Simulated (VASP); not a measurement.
# Si (P1) in VASP: single point with LDA

Aim: the single point of Si with LDA.

Everything below comes from runs of VASP 6.6.1. Logs are shortened: lines on timing, memory, paths and dates and some standing lists are left out, and cuts for length are marked.

### Step 1. The cell of the first run

The typed cell holds 16 atoms: a = 5.688 Å, b = 5.688 Å, c = 13.788 Å, α = 90.00°, β = 90.00°, γ = 109.47°.

### Step 2. Single point, LDA (the distance across one plane changed)

INCAR reads:

```
SYSTEM = Si
PREC = Accurate
ENCUT = 500
EDIFF = 1E-6
ISMEAR = 0
SIGMA = 0.15
LREAL = .FALSE.
LASPH = .TRUE.
NELM = 120
ALGO = Normal
ISIF = 2
LWAVE = .FALSE.
LCHARG = .FALSE.
GGA = CA
NBANDS = 46
GGA_COMPAT = .FALSE.
```

KPOINTS reads:

```
Automatic mesh
0
G
  7 7 4
  0 0 0
```

POSCAR reads:

```
Si
1.0
   -3.2836945321      3.2836945321     -3.2836945321
   -3.2836945321     -3.2836945321      3.2836945321
    0.0000000000      9.7493695795      9.7493695795
Si
16
Direct
    0.8977581535      0.8977581535      0.5396667096
    0.3977581535      0.3977581535      0.2028557491
    0.2500000000      0.9544836931      0.6391998408
    0.7500000000      0.4544836931      0.3023888803
    0.6477581535      0.1477581535      0.5703274917
    0.1477581535      0.6477581535      0.2335165313
    0.7044836931      0.5000000000      0.4707943606
    0.2044836931      0.0000000000      0.1339834001
    0.6022418465      0.6022418465      0.0651110510
    0.1022418465      0.1022418465      0.4019220115
    0.2500000000      0.5455163069      0.6391998408
    0.7500000000      0.0455163069      0.3023888803
    0.8522418465      0.3522418465      0.0344502689
    0.3522418465      0.8522418465      0.3712612294
    0.2955163069      0.5000000000      0.4707943606
    0.7955163069      0.0000000000      0.1339834001
```

Potentials or basis: VASP PAW LDA potentials, release 64 (Si).

Started as:

```console
$ cat potpaw_LDA.64/Si/POTCAR > POTCAR
$ mpirun -np 1 vasp_std > vasp.out
```

OUTCAR:

```text
SYSTEM = Si
   PREC = Accurate
   ENCUT = 500
   EDIFF = 1E-6
   ISMEAR = 0
   LREAL = .FALSE.
   LASPH = .TRUE.
   NELM = 120
   ISIF = 2
   GGA = CA

 ion  position               nearest neighbor table
   1  0.898  0.898  0.540-  10 2.33   7 2.36   5 2.36   3 2.36
   2  0.398  0.398  0.203-   9 2.33   8 2.36   4 2.36   6 2.36
   3  0.250  0.954  0.639-  11 2.33   1 2.36   5 2.36
   4  0.750  0.454  0.302-  12 2.33   6 2.36   2 2.36   7 2.36
   5  0.648  0.148  0.570-   7 2.36   1 2.36   3 2.36
   6  0.148  0.648  0.234-  14 2.33   4 2.36   8 2.36   2 2.36
   7  0.704  0.500  0.471-  15 2.33   5 2.36   1 2.36   4 2.36
   8  0.204  0.000  0.134-  16 2.33   2 2.36   6 2.36
   9  0.602  0.602  0.065-   2 2.33  13 2.36  16 2.36
  10  0.102  0.102  0.402-   1 2.33  14 2.36  12 2.36  15 2.36
  11  0.250  0.546  0.639-   3 2.33  15 2.36
  12  0.750  0.046  0.302-   4 2.33  16 2.36  10 2.36  14 2.36
  13  0.852  0.352  0.034-   9 2.36  16 2.36
  14  0.352  0.852  0.371-   6 2.33  10 2.36  15 2.36  12 2.36
  15  0.296  0.500  0.471-   7 2.33  11 2.36  14 2.36  10 2.36
  16  0.796  0.000  0.134-   8 2.33  12 2.36  13 2.36   9 2.36

  LATTYP: Found a base centered orthorhombic cell.
 ALAT       =     6.5673890642
 B/A-ratio  =     1.4142135624
 C/A-ratio  =     2.0994173711

  Lattice vectors:

 A1 = (  -3.2836945321,   3.2836945321,  -3.2836945321)
 A2 = (  -3.2836945321,  -3.2836945321,   3.2836945321)
 A3 = (   0.0000000000,   9.7493695795,   9.7493695795)

Analysis of symmetry for initial positions (statically):
=====================================================================
 Subroutine PRICEL returns:
 Original cell was already a primitive cell.

 Routine SETGRP: Setting up the symmetry group for a
 base centered orthorhombic supercell.

 Subroutine GETGRP returns: Found  1 space group operations
 (whereof  1 operations were pure point group operations)
 out of a pool of  8 trial point group operations.

The static configuration has the point symmetry C_1 .

Analysis of symmetry for dynamics (positions and initial velocities):
=====================================================================
 Subroutine PRICEL returns:
 Original cell was already a primitive cell.

 Routine SETGRP: Setting up the symmetry group for a
 base centered orthorhombic supercell.

 Subroutine GETGRP returns: Found  1 space group operations
 (whereof  1 operations were pure point group operations)
 out of a pool of  8 trial point group operations.

The dynamic configuration has the point symmetry C_1 .

[... 133 lines left out ...]
   ISYM   =      2    0-nonsym 1-usesym 2-fastsym
   POTIM  = 0.5000    time-step for ionic-motion
   TEBEG  =    0.0;   TEEND  =   0.0 temperature during run
   PSTRESS=    0.0 pullay stress
   NELECT =      64.0000    total number of electrons
   NUPDOWN=      -1.0000    fix difference up-down
   EMIN   =  10.00;   EMAX   =-10.00  energy-range for DOS
   EFERMI =   0.00;   METHOD = LEGACY
   ISMEAR =     0;   SIGMA  =   0.15  broadening in eV -4-tet -1-fermi 0-gaus
   EFERMI_NEDOS =   21; number of points for ismear=-14 and -15
   IALGO  =     38    algorithm
   IMIX   =      4    mixing-type and parameters
     AMIX     =   0.40;   BMIX     =  1.00
     AMIX_MAG =   1.60;   BMIX_MAG =  1.00
  volume/ion in A,a.u.               =      26.28       177.35
  Fermi-wavevector in a.u.,A,eV,Ry     =   0.874073  1.651758 10.394889  0.764003
  Thomas-Fermi vector in A             =   1.993552
   LORBIT       =      0    0 simple, 1 ext, 2 COOP (PROOUT), +10 PAW based schemes
   GGA     = CA    functional components
   LHFCALC =     F    Hartree Fock is set to
   AEXX    =    0.0000 exact exchange contribution
   IVDW    =     0    specifies the selected vdW correction
   LEPSILON=     F    determine dielectric tensor
   LRPA    =     F    only Hartree local field effects (RPA)
 non-spin polarized calculation
 Gauss-broadening in eV      SIGMA  =   0.15
  energy-cutoff  :      500.00
  volume of cell :      420.50
 maximum number of plane-waves:     10704
 NGX is ok and might be reduce to    42

 number of electron      64.0000001 magnetization

 Free energy of the ion-electron system (eV)
  ---------------------------------------------------
  ext. energy  EPLUGINS =         0.00000000
  ---------------------------------------------------
  free energy    TOTEN  =       -86.02813561 eV

  energy without entropy =      -85.92380235  energy(sigma->0) =      -85.97596898

 E-fermi :   3.1889     XC(G=0):  -8.0760

 val. band max:        3.1884804197   @ k =   0.1429   0.1429   0.2500
 cond. band min:       3.1892429714   @ k =   0.1429  -0.0000   0.2500
 fundamental gap:      0.0007625517
 Fermi energy:         3.1888931648

 k-point     1 :       0.0000    0.0000    0.0000
  band No.  band energies     occupation
      1      -9.0509      2.00000
      2      -8.0577      2.00000
      3      -6.6533      2.00000
      4      -5.3520      2.00000
      5      -5.3113      2.00000
      6      -5.1256      2.00000
[... 1117 lines left out ...]
     43       6.1136      0.00000
     44       6.1933      0.00000

 [... further k-points ...]

 [bands above 44 left out]

------------------------ aborting loop because EDIFF is reached ----------------------------------------

  FORCE on cell =-STRESS in cart. coord.  units (eV):
  Direction    XX          YY          ZZ          XY          YZ          ZX
  --------------------------------------------------------------------------------------
  -------------------------------------------------------------------------------------
  Total       -5.2896721     -2.2507506     -4.6920236      0.6308469      1.9244119      0.9878752
  in kB      -20.1547450     -8.5758255    -17.8775806      2.4036571      7.3324075      3.7640091
  external PRESSURE =     -15.5360504 kB  Pullay stress =       0.0000000 kB

 VOLUME and BASIS-vectors are now :
 -----------------------------------------------------------------------------
  energy-cutoff  :      500.00
  volume of cell :      420.50
      direct lattice vectors                 reciprocal lattice vectors
    -3.283694532  3.283694532 -3.283694532    -0.152267513  0.076133757 -0.076133757
    -3.283694532 -3.283694532  3.283694532    -0.152267513 -0.076133757  0.076133757
     0.000000000  9.749369579  9.749369579     0.000000000  0.051285367  0.051285367

 POSITION                                       TOTAL-FORCE (eV/Angst)
 -----------------------------------------------------------------------------------
     -5.89593      5.26141      5.26141        -0.055586      0.019193      0.241808
     -2.61223      1.97772      1.97772         0.182654      0.063229     -0.026906
     -3.95516      3.91849      8.54510        -0.691311     -0.241456     -0.304889
     -3.95516      3.91849      1.97772        -0.218603     -0.155539     -0.059406
     -2.61223      7.20218      3.91849         0.076750      0.040805     -0.144187
     -2.61223      0.63479      3.91849         0.282701     -0.412588     -0.101649
[... 8 lines left out ...]
     -2.61223      3.91849      5.26141        -0.012548     -0.276897      0.291752
     -2.61223      3.91849     -1.30598         0.258609     -0.644681     -0.263601
 -----------------------------------------------------------------------------------
    total drift:                                0.000007      0.000049      0.000006

  FREE ENERGIE OF THE ION-ELECTRON SYSTEM (eV)
  ---------------------------------------------------
  free  energy   TOTEN  =       -86.0281356137 eV

  energy  without entropy=      -85.9238023484  energy(sigma->0) =      -85.97596898
```

OSZICAR:

```text
N       E                     dE             d eps       ncg     rms          rms(c)
DAV:   1     0.185159304168E+03    0.18516E+03   -0.22727E+04  9108   0.108E+03
DAV:   2    -0.700921742952E+02   -0.25525E+03   -0.24111E+03 11254   0.172E+02
DAV:   3    -0.878799439144E+02   -0.17788E+02   -0.17131E+02 11576   0.420E+01
DAV:   4    -0.885485120109E+02   -0.66857E+00   -0.66354E+00 12792   0.963E+00
DAV:   5    -0.885721560820E+02   -0.23644E-01   -0.23621E-01 12376   0.172E+00    0.132E+01
DAV:   6    -0.865636302720E+02    0.20085E+01   -0.36103E+00 10990   0.690E+00    0.761E+00
DAV:   7    -0.863366261805E+02    0.22700E+00   -0.22320E+00 11600   0.622E+00    0.456E+00
DAV:   8    -0.861075612762E+02    0.22906E+00   -0.10849E+00 11896   0.473E+00    0.185E+00
DAV:   9    -0.860380949350E+02    0.69466E-01   -0.37122E-01 11680   0.238E+00    0.702E-01
DAV:  10    -0.860284663086E+02    0.96286E-02   -0.61223E-02 11368   0.881E-01    0.471E-01
DAV:  11    -0.860270308489E+02    0.14355E-02   -0.12958E-02 11992   0.380E-01    0.330E-01
DAV:  12    -0.860272552098E+02   -0.22436E-03   -0.22285E-03 10640   0.156E-01    0.157E-01
DAV:  13    -0.860277490037E+02   -0.49379E-03   -0.84451E-04 10944   0.909E-02    0.445E-02
DAV:  14    -0.860279075393E+02   -0.15854E-03   -0.21134E-04 10640   0.489E-02    0.325E-02
DAV:  15    -0.860280975490E+02   -0.19001E-03   -0.14056E-04 10536   0.318E-02    0.125E-02
DAV:  16    -0.860281297879E+02   -0.32239E-04   -0.29710E-05 11184   0.166E-02    0.682E-03
DAV:  17    -0.860281349204E+02   -0.51325E-05   -0.46780E-06 10016   0.689E-03    0.301E-03
DAV:  18    -0.860281356137E+02   -0.69330E-06   -0.66308E-07  6880   0.297E-03
   1 F= -.86028136E+02 E0= -.85975969E+02  d E =-.104333E+00
```

stdout:

```text
POSCAR found type information on POSCAR Si
 POSCAR found :  1 types and      16 ions
 scaLAPACK will be used
 LDA part: xc-table for (Slater(with rela. corr.)+CA(PZ))
 , standard interpolation
 POSCAR, INCAR and KPOINTS ok, starting setup
 FFT: planning ... GRIDC
 FFT: planning ... GRID_SOFT
 FFT: planning ... GRID
 WAVECAR not read
 entering main loop
```

Wall time 31 min (1 thread of Oxide Virtual Turin-like, shared host); peak memory 1.1 GiB.

Results:

```
Free energy            : -86.0281 eV
Pressure               : -1.6 GPa
Largest force          : 0.985 eV/Å
Band gap on the k mesh : zero (bands 32 and 33 overlap by 0.16 eV)
```

Forces in eV/Å, atoms in the order of the input:
```
Si  -0.056  0.019  0.242
Si   0.183  0.063 -0.027
Si  -0.691 -0.241 -0.305
Si  -0.219 -0.156 -0.059
Si   0.077  0.041 -0.144
Si   0.283 -0.413 -0.102
Si  -0.038  0.457  0.359
Si  -0.206  0.284 -0.119
Si   0.155  0.295 -0.080
Si  -0.114 -0.082 -0.143
Si   0.922  0.106 -0.329
Si   0.124  0.248  0.039
Si  -0.440  0.059  0.465
Si  -0.225  0.241  0.174
Si  -0.013 -0.277  0.292
Si   0.259 -0.645 -0.264
```

Stress tensor (GPa, compression positive):
```
-2.02  0.24  0.38
 0.24 -0.86  0.73
 0.38  0.73 -1.79
```

Levels at points of the mesh, in eV from the Fermi level:
| k point | band 30 | band 31 | band 32 | band 33 | band 34 | band 35 |
| --- | --- | --- | --- | --- | --- | --- |
| (0.00, 0.00, 0.00) | -0.74 | -0.45 | -0.23 | 0.06 | 0.25 | 0.57 |
| (0.00, 0.00, 0.50) | -0.74 | -0.42 | -0.21 | 0.07 | 0.27 | 0.60 |

Caveat: the cell differs from its parent crystal (the distance across one plane changed); semilocal functionals underestimate gaps, and a narrow one can read as zero.
